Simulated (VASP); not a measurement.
A run of VASP 6.6.1 is set up as follows.

The input INCAR:

```
SYSTEM = ZrC
ALGO = Normal
EDIFF = 1E-6
ENCUT = 600
GGA = PE
GGA_COMPAT = .FALSE.
ISIF = 2
ISMEAR = 0
LASPH = .TRUE.
LCHARG = .FALSE.
LREAL = .FALSE.
LWAVE = .FALSE.
NBANDS = 15
NELM = 120
PREC = Accurate
SIGMA = 0.1
```

The input KPOINTS:

```
k-points
0
G
  16 16 16
  0 0 0
```

The input POSCAR:

```
ZrC
1.0
    0.0000000000      2.3544378064      2.3544378064
    2.3544378064      0.0000000000      2.3544378064
    2.3544378064      2.3544378064      0.0000000000
Zr C
1 1
Direct
    0.0000000000      0.0000000000      0.0000000000
    0.5000000000      0.5000000000      0.5000000000
```

Potentials or basis: VASP PAW PBE potentials, release 64 (Zr_sv, C).

Command:

```sh
$ cat potpaw_PBE.64/Zr_sv/POTCAR potpaw_PBE.64/C/POTCAR > POTCAR
$ mpirun -np 1 vasp_std > vasp.out
```

Problem. What does it give for the band gap on the k mesh?

Solution. Zero (bands 8 and 9 overlap by 1.30 eV).

Problem. Predict the pressure.

Solution. 0.1 GPa.

Time and hardware: the PBE single point behind this (2 atoms in its input) took 41 s (wall time) on one MPI rank of Intel Xeon 8481C. The host was shared with other jobs, which can slow a run.
